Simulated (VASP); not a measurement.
# Mg31HO32 (a cell with a defect) in VASP: relaxation of the atoms with PBE

Aim: the relaxation of the atoms of Mg31HO32 (a cell with a defect) with PBE.

Program: VASP 6.6.1. These are calculated values, not measurements. Logs are shortened: lines on timing, memory, paths and dates and some standing lists are left out, and cuts for length are marked.

## 1. The cell of the first run

The cell holds a defect, 64 atoms: a = 8.424 Å, b = 8.424 Å, c = 8.424 Å, α = 90.00°, β = 90.00°, γ = 90.00°.

## 2. Relaxation of the atoms, PBE

File INCAR:

```
SYSTEM = Mg31HO32
PREC     = Accurate       ! precision mode
ENCUT    = 520            ! plane-wave cutoff, eV
EDIFF    = 1E-7           ! SCF threshold, eV
ISMEAR   = 0              ! smearing method
SIGMA    = 0.01           ! smearing width, eV
LREAL    = Auto         
LASPH    = .TRUE.         ! aspherical terms in the spheres
NELM     = 120            ! most SCF steps
ALGO     = Normal         ! electronic algorithm
ISIF     = 2              ! what is computed and relaxed
LWAVE    = .FALSE.        ! write WAVECAR
LCHARG   = .FALSE.        ! write CHGCAR
GGA      = PE             ! functional
IBRION   = 2              ! ionic algorithm
NSW      = 100            ! ionic steps
EDIFFG   = -0.012         ! ionic threshold
NELECT   = 256.0        
ISYM     = 0            
GGA_COMPAT= .FALSE.      
NELMIN   = 4
```

File KPOINTS:

```
regular mesh
0
G
  1 1 1
  0 0 0
```

File POSCAR:

```
Mg31HO32
1.0
    8.4240000000      0.0000000000      0.0000000000
    0.0000000000      8.4240000000      0.0000000000
    0.0000000000      0.0000000000      8.4240000000
H O Mg
1 32 31
Direct
    0.3691607938      0.4988937859      0.5000779206
    0.2509675125      0.4981269634      0.5000049040
    0.5006516143      0.4963757727      0.2539190401
    0.5003664187      0.4990808643      0.7548173604
    0.4998922459      0.2465558435      0.4990379206
    0.4945671531      0.7524914448      0.4990112196
    0.2512711998      0.2450987303      0.2484279218
    0.2471409785      0.2534709773      0.7541931645
    0.2492179161      0.7519960428      0.2495726819
    0.2513486749      0.7482126372      0.7459441140
    0.7511909405      0.4997749871      0.5028325877
   -0.0008756374      0.4954739557      0.2497635075
    0.0040349888      0.4990896887      0.7478873294
   -0.0028337890      0.2475070826      0.4992872893
   -0.0028014770      0.7535556484      0.4993289762
    0.2553654962      0.0020632463      0.4991877564
    0.2488795664      0.4979475546      0.0008888185
    0.7540781815      0.2489123296      0.2493162776
    0.7507117957      0.2525069998      0.7513435007
    0.7470714056      0.7504342372      0.2500528128
    0.7489813186      0.7484612885      0.7541490438
    0.4987631236      0.0004979156      0.2474406816
    0.4956495110      0.0002092947      0.7468268743
    0.4953656740      0.2508863504     -0.0016881605
    0.5011778856      0.7487396635     -0.0026637284
    0.7500343992     -0.0042584253      0.4995397523
    0.7516554941      0.5025924473      0.0040702285
   -0.0036948899      0.0018013419      0.2528639178
    0.0023280080     -0.0022063718      0.7509776753
    0.0044160866      0.2464452193      0.0011309062
    0.0026407656      0.7483461752      0.0013840700
    0.2488641551      0.0009149728      0.0007138661
    0.7527017547      0.0006491900     -0.0017784087
    0.2499978861      0.4958339879      0.2524160921
    0.2514256850      0.4985151259      0.7495927154
    0.2511996661      0.2493794957      0.4994236727
    0.2465497592      0.7513166674      0.5002941142
   -0.0017629476      0.5025462254      0.4960800675
    0.4957191390      0.2509095960      0.2553361706
    0.5006396288      0.2487545000      0.7545394560
    0.5005633947      0.7502408214      0.2505996622
    0.4996857142      0.7492652509      0.7465931542
    0.7502579496      0.5034146237      0.2535691323
    0.7494949360      0.5007881629      0.7517450774
    0.7495421285      0.2457786969      0.5015543820
    0.7521233436      0.7509864734      0.4978073489
   -0.0004654020      0.2485974126      0.2492884349
    0.0030790247      0.2536314806      0.7515893120
    0.0013028137      0.7516064316      0.2499709350
   -0.0001796378      0.7484006525      0.7498673612
    0.5009295957     -0.0034262148      0.5011546420
    0.4986479766      0.5033872772      0.0003723741
    0.2490731565     -0.0020083633      0.2515126136
    0.2503101210     -0.0001799949      0.7518549426
    0.2511600793      0.2508599003      0.0022891749
    0.2506734008      0.7485353230     -0.0008601193
   -0.0029523208     -0.0012225243      0.4993509430
   -0.0019550334      0.4993326023     -0.0036469665
    0.7474575202     -0.0019283205      0.2480601134
    0.7504565710     -0.0002160049      0.7522652308
    0.7477676184      0.2496883294      0.0022817580
    0.7513313798      0.7468550776      0.0015793060
    0.5028948691      0.0002767330     -0.0044012485
   -0.0032522785      0.0017358841     -0.0006132866
```

Potentials or basis: VASP PAW PBE potentials, release 64 (H, O, Mg).

Started as:

```bash
$ cat potpaw_PBE.64/H/POTCAR potpaw_PBE.64/O/POTCAR potpaw_PBE.64/Mg/POTCAR > POTCAR
$ mpirun -np 1 vasp_gam > vasp.out
```

OUTCAR:

```text
SYSTEM = Mg31HO32
   PREC = Accurate
   ENCUT = 520
   EDIFF = 1E-7
   ISMEAR = 0
   LREAL = Auto
   LASPH = .TRUE.
   NELM = 120
   ISIF = 2
   GGA = PE
   IBRION = 2
   NSW = 100
   EDIFFG = -0.012
   NELECT = 256.0
   ISYM = 0
   NELMIN = 4

 ion  position               nearest neighbor table
   1  0.369  0.499  0.500-   2 1.00
   2  0.251  0.498  0.500-   1 1.00  34 2.09  36 2.10  35 2.10  38 2.13  37 2.13
   3  0.501  0.496  0.254-  39 2.07  43 2.10  34 2.11  52 2.14  41 2.14
   4  0.500  0.499  0.755-  52 2.07  35 2.10  44 2.10  42 2.11  40 2.11
   5  0.500  0.247  0.499-  39 2.05  36 2.10  45 2.10  51 2.11  40 2.15
   6  0.495  0.752  0.499-  51 2.06  42 2.09  37 2.09  41 2.09  46 2.17
   7  0.251  0.245  0.248-  39 2.06  55 2.07  53 2.08  34 2.11  36 2.11  47 2.12
   8  0.247  0.253  0.754-  48 2.06  35 2.06  55 2.09  40 2.14  54 2.14  36 2.15
   9  0.249  0.752  0.250-  53 2.07  49 2.09  56 2.11  37 2.11  41 2.12  34 2.16
  10  0.251  0.748  0.746-  37 2.07  42 2.09  35 2.10  50 2.12  54 2.12  56 2.13
  11  0.751  0.500  0.503-  38 2.08  44 2.10  43 2.10  46 2.12  45 2.14
  12  0.999  0.495  0.250-  38 2.08  47 2.08  43 2.10  34 2.11  58 2.13  49 2.16
  13  0.004  0.499  0.748-  48 2.07  35 2.08  58 2.09  50 2.10  38 2.12  44 2.14
  14  0.997  0.248  0.499-  45 2.09  57 2.10  47 2.11  48 2.13  36 2.14  38 2.15
  15  0.997  0.754  0.499-  46 2.06  57 2.07  37 2.10  49 2.10  50 2.11  38 2.11
  16  0.255  0.002  0.499-  51 2.07  36 2.08  53 2.09  37 2.11  54 2.13  57 2.18
  17  0.249  0.498  0.001-  55 2.08  52 2.10  56 2.11  58 2.11  35 2.12  34 2.12
[... 64 lines left out ...]
  58  0.998  0.499  0.996-  27 2.08  13 2.09  31 2.10  17 2.11  30 2.13  12 2.13  48 2.92  44 2.94
                            62 2.94  50 2.95  61 2.98  35 2.98  55 2.99  56 2.99  47 3.00  43 3.01
  59  0.747  0.998  0.248-  20 2.09  22 2.10  28 2.10  33 2.11  18 2.11  26 2.12  41 2.95  46 2.96
                            63 2.96  61 2.96  62 2.96  64 2.97  51 2.98  49 2.98  57 2.98  45 2.99
  60  0.750  1.000  0.752-  33 2.07  21 2.12  29 2.12  19 2.13  26 2.13  23 2.15  63 2.92  64 2.94
                            45 2.96  40 2.97  57 2.98  61 2.98  51 2.98  50 2.98  42 2.99  62 2.99
  61  0.748  0.250  0.002-  18 2.08  33 2.10  19 2.11  24 2.13  27 2.13  30 2.16  63 2.94  40 2.95
                            64 2.96  59 2.96  47 2.97  60 2.98  58 2.98  44 2.99  52 3.00  43 3.01
  62  0.751  0.747  0.002-  27 2.06  21 2.08  20 2.09  25 2.11  31 2.12  33 2.14  58 2.94  43 2.95
                            44 2.95  52 2.96  59 2.96  49 2.97  41 2.98  50 2.98  64 2.98  63 2.99
  63  0.503  0.000  0.996-  23 2.10  33 2.10  24 2.11  25 2.12  22 2.12  32 2.14  40 2.92  60 2.92
                            61 2.94  54 2.96  59 2.96  42 2.98  62 2.99  55 2.99  56 3.00  41 3.01
  64  0.997  0.002  0.999-  33 2.06  30 2.06  29 2.09  32 2.12  31 2.14  28 2.14  60 2.94  47 2.96
                            61 2.96  59 2.97  48 2.98  62 2.98  49 2.98  54 2.99  50 3.00  55 3.00

IMPORTANT INFORMATION: All symmetrisations will be switched off!
NOSYMM: (Re-)initialisation of all symmetry stuff for point group C_1.

----------------------------------------------------------------------------------------

                                     Primitive cell

  volume of cell :     597.7988

  direct lattice vectors                    reciprocal lattice vectors
     8.424000000  0.000000000  0.000000000     0.118708452  0.000000000  0.000000000
     0.000000000  8.424000000  0.000000000     0.000000000  0.118708452  0.000000000
     0.000000000  0.000000000  8.424000000     0.000000000  0.000000000  0.118708452

  length of vectors
     8.424000000  8.424000000  8.424000000     0.118708452  0.118708452  0.118708452

  position of ions in fractional coordinates (direct lattice)
     0.369160794  0.498893786  0.500077921
     0.250967512  0.498126963  0.500004904
     0.500651614  0.496375773  0.253919040
     0.500366419  0.499080864  0.754817360
     0.499892246  0.246555843  0.499037921
     0.494567153  0.752491445  0.499011220
[... 56 lines left out ...]
     0.502894869  0.000276733  0.995598751
     0.996747722  0.001735884  0.999386713

  ion indices of the primitive-cell ions
   primitive index   ion index
                 1           1
                 2           2
                 3           3
                 4           4
                 5           5
[... 101 lines left out ...]
   ISPIN  =      1    spin polarized calculation?
   LNONCOLLINEAR =      F non collinear calculations
   LSORBIT =      F    spin-orbit coupling
   LASPH  =      T    aspherical Exc in radial PAW
   ENCUT  =  520.0 eV  38.22 Ry    6.18 a.u.  15.66 15.66 15.66*2*pi/ulx,y,z
   NELM   =    120;   NELMIN=  4; NELMDL= -5     # of ELM steps
   EDIFF  = 0.1E-06   stopping-criterion for ELM
   LREAL  =      T    real-space projection
   EDIFFG = -.1E-01   stopping-criterion for IOM
   NSW    =    100    number of steps for IOM
   IBRION =      2    ionic relax: 0-MD 1-quasi-New 2-CG
   NFREE  =      1    steps in history (QN), initial steepest desc. (CG)
   ISIF   =      2    stress and relaxation
   ISYM   =      0    0-nonsym 1-usesym 2-fastsym
   POTIM  = 0.5000    time-step for ionic-motion
   TEBEG  =    0.0;   TEEND  =   0.0 temperature during run
   PSTRESS=    0.0 pullay stress
   NELECT =     256.0000    total number of electrons
   NUPDOWN=      -1.0000    fix difference up-down
   EMIN   =  10.00;   EMAX   =-10.00  energy-range for DOS
   EFERMI =   0.00;   METHOD = LEGACY
   ISMEAR =     0;   SIGMA  =   0.01  broadening in eV -4-tet -1-fermi 0-gaus
   EFERMI_NEDOS =   21; number of points for ismear=-14 and -15
   IALGO  =     38    algorithm
   IMIX   =      4    mixing-type and parameters
     AMIX     =   0.40;   BMIX     =  1.00
     AMIX_MAG =   1.60;   BMIX_MAG =  1.00
  volume/ion in A,a.u.               =       9.34        63.03
  Fermi-wavevector in a.u.,A,eV,Ry     =   1.233966  2.331857 20.717205  1.522672
  Thomas-Fermi vector in A             =   2.368675
   LORBIT       =      0    0 simple, 1 ext, 2 COOP (PROOUT), +10 PAW based schemes
   GGA     = PE    functional components
   LHFCALC =     F    Hartree Fock is set to
   AEXX    =    0.0000 exact exchange contribution
   IVDW    =     0    specifies the selected vdW correction
   LEPSILON=     F    determine dielectric tensor
   LRPA    =     F    only Hartree local field effects (RPA)
 conjugate gradient relaxation of ions
 non-spin polarized calculation
 Gauss-broadening in eV      SIGMA  =   0.01
  energy-cutoff  :      520.00
  volume of cell :      597.80
 maximum number of plane-waves:      8068
 NGX is ok and might be reduce to    64
   NGX = 31   NGY = 31   NGZ = 31

--------------------------------------- Ionic step        1  -------------------------------------------

 number of electron     255.9999996 magnetization

 Free energy of the ion-electron system (eV)
  ---------------------------------------------------
  ext. energy  EPLUGINS =         0.00000000
  ---------------------------------------------------
  free energy    TOTEN  =      -371.84571645 eV

  energy without entropy =     -371.84571645  energy(sigma->0) =     -371.84571645

------------------------ aborting loop because EDIFF is reached ----------------------------------------

  FORCE on cell =-STRESS in cart. coord.  units (eV):
  Direction    XX          YY          ZZ          XY          YZ          ZX
  --------------------------------------------------------------------------------------
  -------------------------------------------------------------------------------------
  Total       19.2274629     24.0318385     23.4540521     -0.3102239     -0.0547733      0.1805659
  in kB       51.5320582     64.4083990     62.8598577     -0.8314397     -0.1467993      0.4839396
  external PRESSURE =      59.6001050 kB  Pullay stress =       0.0000000 kB
[... 275 lines left out ...]
  FREE ENERGIE OF THE ION-ELECTRON SYSTEM (eV)
  ---------------------------------------------------
  free  energy   TOTEN  =      -373.1027619992 eV

  energy  without entropy=     -373.1027619992  energy(sigma->0) =     -373.10276200

[... ionic steps 4 to 20 ...]

--------------------------------------- Ionic step       21  -------------------------------------------

 number of electron     255.9999960 magnetization

------------------------ aborting loop because EDIFF is reached ----------------------------------------
[... 191 lines left out ...]
--------------------------------------- Ionic step       23  -------------------------------------------

 number of electron     255.9999960 magnetization

 Free energy of the ion-electron system (eV)
  ---------------------------------------------------
  ext. energy  EPLUGINS =         0.00000000
  ---------------------------------------------------
  free energy    TOTEN  =      -373.33125838 eV

  energy without entropy =     -373.33125838  energy(sigma->0) =     -373.33125838

 E-fermi :   3.2690     XC(G=0): -11.0148

 val. band max:        3.1771402267   @ k =   0.0000   0.0000   0.0000
 cond. band min:       7.7616474183   @ k =   0.0000   0.0000   0.0000
 fundamental gap:      4.5845071916
 Fermi energy:         3.2689903209

 k-point     1 :       0.0000    0.0000    0.0000
  band No.  band energies     occupation
      1     -15.9828      2.00000
      2     -14.1632      2.00000
      3     -13.4904      2.00000
      4     -13.4846      2.00000
      5     -13.4843      2.00000
      6     -13.4751      2.00000
[... 132 lines left out ...]
    139      11.1934      0.00000
    140      12.0146      0.00000
 [bands above 140 left out]

------------------------ aborting loop because EDIFF is reached ----------------------------------------

  FORCE on cell =-STRESS in cart. coord.  units (eV):
  Direction    XX          YY          ZZ          XY          YZ          ZX
  --------------------------------------------------------------------------------------
  -------------------------------------------------------------------------------------
  Total       21.2175518     24.1948212     24.2068012     -0.0081554      0.0049815      0.0284214
  in kB       56.8657510     64.8452137     64.8773215     -0.0218575      0.0133512      0.0761729
  external PRESSURE =      62.1960954 kB  Pullay stress =       0.0000000 kB
[... 79 lines left out ...]
  FREE ENERGIE OF THE ION-ELECTRON SYSTEM (eV)
  ---------------------------------------------------
  free  energy   TOTEN  =      -373.3312583841 eV

  energy  without entropy=     -373.3312583841  energy(sigma->0) =     -373.33125838

 reached required accuracy - stopping structural energy minimisation
```

It took 33 min on 1 thread of Intel Xeon Platinum 8488C (Sapphire Rapids), shared host; peak memory 0.65 GiB.

Results:

- Free energy: -373.3313 eV
- Energy gained by relaxing: 23.2 meV/atom
- Ionic steps: 23
- Largest force after relaxing: 0.011 eV/Å

Forces in eV/Å, atoms in the order of the input:
```
H    0.009 -0.001  0.006
O   -0.006  0.000  0.004
O    0.003 -0.002 -0.002
O   -0.001  0.001 -0.002
O   -0.001 -0.002 -0.002
O    0.000  0.002 -0.001
O    0.003  0.000  0.001
O   -0.001  0.000 -0.001
O    0.000  0.000 -0.001
O    0.000 -0.001 -0.002
O   -0.002  0.003 -0.001
O    0.001 -0.003  0.004
O    0.001  0.000 -0.001
O   -0.002  0.001  0.000
O   -0.003 -0.003  0.001
O   -0.004  0.004 -0.001
O   -0.003  0.001  0.005
O    0.002 -0.001 -0.002
O   -0.003  0.003  0.000
O   -0.002  0.000  0.001
O    0.001  0.000 -0.001
O    0.000 -0.003  0.002
O   -0.001 -0.002 -0.001
O    0.001  0.000 -0.001
O    0.000  0.000 -0.001
O    0.000 -0.002 -0.001
O   -0.001  0.001  0.001
O    0.001  0.001 -0.003
O    0.000  0.000  0.003
O    0.002 -0.001  0.002
O    0.003  0.000 -0.003
O   -0.002  0.001 -0.003
O    0.001  0.000  0.000
Mg   0.003 -0.003  0.003
Mg   0.003 -0.002 -0.003
Mg   0.001  0.001 -0.001
Mg   0.003 -0.003  0.000
Mg  -0.001  0.000 -0.001
Mg  -0.002  0.001  0.002
Mg  -0.001  0.001  0.001
Mg   0.002  0.002  0.002
Mg  -0.001  0.000 -0.001
Mg   0.001  0.000  0.001
Mg   0.002  0.003 -0.001
Mg   0.002 -0.003  0.001
Mg   0.002  0.002 -0.001
Mg   0.001  0.001  0.001
Mg   0.005  0.002  0.000
Mg   0.003  0.000 -0.001
Mg   0.001  0.000 -0.001
Mg   0.003  0.001  0.002
Mg   0.001 -0.001 -0.002
Mg   0.000  0.001  0.002
Mg  -0.001  0.000 -0.002
Mg   0.001  0.004  0.000
Mg  -0.001 -0.001  0.001
Mg  -0.002  0.000 -0.002
Mg  -0.003  0.001  0.003
Mg  -0.005  0.000 -0.003
Mg  -0.003 -0.002  0.004
Mg  -0.001 -0.002  0.001
Mg  -0.001  0.000 -0.003
Mg  -0.001  0.001  0.001
Mg  -0.005  0.001 -0.002
```

Step by step:
```csv
step,energy change (eV),largest force (eV/Å),pressure (GPa)
1,0.0000,1.9553,5.96
2,-1.2563,1.7903,6.08
3,-1.2570,1.7481,6.06
4,-1.2040,5.5243,6.67
5,-1.3575,1.2825,6.30
6,-1.4587,0.2766,6.24
7,-1.4589,0.3274,6.24
8,-1.4720,0.3625,6.27
9,-1.4732,0.5029,6.28
10,-1.4769,0.4115,6.23
11,-1.4777,0.2148,6.25
12,-1.4807,0.1300,6.25
13,-1.4825,0.1107,6.25
14,-1.4838,0.1252,6.23
15,-1.4839,0.2080,6.21
16,-1.4846,0.0950,6.22
17,-1.4848,0.0411,6.22
18,-1.4850,0.0308,6.22
19,-1.4853,0.0224,6.22
20,-1.4854,0.0278,6.22
21,-1.4855,0.0251,6.22
22,-1.4855,0.0498,6.22
23,-1.4855,0.0108,6.22
```

Final structure:
```cif
data_structure
_symmetry_space_group_name_H-M 'P 1'
_symmetry_Int_Tables_number 1
_cell_length_a 8.4240
_cell_length_b 8.4240
_cell_length_c 8.4240
_cell_angle_alpha 90.000
_cell_angle_beta 90.000
_cell_angle_gamma 90.000
_cell_volume 597.80
loop_
_atom_site_label
_atom_site_type_symbol
_atom_site_fract_x
_atom_site_fract_y
_atom_site_fract_z
_atom_site_occupancy
H1 H 0.37969 0.49972 0.49971 1
O1 O 0.26191 0.49963 0.50017 1
O2 O 0.49688 0.49960 0.23805 1
O3 O 0.49701 0.49956 0.76260 1
O4 O 0.49698 0.23735 0.50032 1
O5 O 0.49694 0.76183 0.50031 1
O6 O 0.24872 0.24995 0.25068 1
O7 O 0.24877 0.24994 0.74993 1
O8 O 0.24876 0.74918 0.25070 1
O9 O 0.24878 0.74918 0.74995 1
O10 O 0.76253 0.49954 0.50033 1
O11 O 0.00437 0.49958 0.25185 1
O12 O 0.00441 0.49956 0.74867 1
O13 O 0.00445 0.25118 0.50031 1
O14 O 0.00445 0.74797 0.50032 1
O15 O 0.24623 0.99958 0.50031 1
O16 O 0.24618 0.49958 0.00021 1
O17 O 0.74987 0.25011 0.25091 1
O18 O 0.74996 0.25001 0.74984 1
O19 O 0.74990 0.74899 0.25089 1
O20 O 0.74989 0.74899 0.74981 1
O21 O 0.49923 0.99959 0.24815 1
O22 O 0.49927 0.99958 0.75245 1
O23 O 0.49923 0.24745 0.00033 1
O24 O 0.49923 0.75174 0.00033 1
O25 O 0.75259 0.99959 0.50034 1
O26 O 0.75258 0.49954 0.00031 1
O27 O 0.99948 0.99950 0.25015 1
O28 O 0.99951 0.99949 0.75059 1
O29 O 0.99950 0.24926 0.00033 1
O30 O 0.99946 0.74978 0.00037 1
O31 O 0.24806 0.99954 0.00035 1
O32 O 0.75079 0.99953 0.00037 1
Mg1 Mg 0.25385 0.49962 0.24329 1
Mg2 Mg 0.25400 0.49959 0.75713 1
Mg3 Mg 0.25398 0.24272 0.50030 1
Mg4 Mg 0.25393 0.75650 0.50031 1
Mg5 Mg 0.99644 0.49960 0.50028 1
Mg6 Mg 0.49922 0.25516 0.25586 1
Mg7 Mg 0.49925 0.25515 0.74471 1
Mg8 Mg 0.49919 0.74399 0.25586 1
Mg9 Mg 0.49925 0.74399 0.74474 1
Mg10 Mg 0.74144 0.49956 0.25763 1
Mg11 Mg 0.74145 0.49951 0.74302 1
Mg12 Mg 0.74145 0.25692 0.50031 1
Mg13 Mg 0.74142 0.74219 0.50035 1
Mg14 Mg 0.99910 0.25065 0.25139 1
Mg15 Mg 0.99908 0.25062 0.74921 1
Mg16 Mg 0.99907 0.74849 0.25141 1
Mg17 Mg 0.99909 0.74848 0.74925 1
Mg18 Mg 0.50151 0.99959 0.50026 1
Mg19 Mg 0.50152 0.49960 0.00031 1
Mg20 Mg 0.25092 0.99956 0.24966 1
Mg21 Mg 0.25095 0.99957 0.75096 1
Mg22 Mg 0.25090 0.24890 0.00029 1
Mg23 Mg 0.25092 0.75022 0.00028 1
Mg24 Mg 0.99778 0.99958 0.50034 1
Mg25 Mg 0.99776 0.49955 0.00023 1
Mg26 Mg 0.74799 0.99957 0.25160 1
Mg27 Mg 0.74798 0.99957 0.74905 1
Mg28 Mg 0.74794 0.25080 0.00033 1
Mg29 Mg 0.74795 0.74835 0.00035 1
Mg30 Mg 0.50046 0.99957 0.00031 1
Mg31 Mg 0.99860 0.99953 0.00036 1
```

Levels at points of the mesh, in eV from the Fermi level:
```
           k point  band 126  band 127  band 128  band 129  band 130  band 131
(0.00, 0.00, 0.00)     -0.11     -0.09     -0.09      4.49      7.26      7.64
```

Caveat: the k points lie up to 0.75 Å⁻¹ apart; the cell carries a net charge on a neutralising background, which shifts energy and pressure; the cell is charged against a uniform background, so pressure and absolute levels hang on convention.
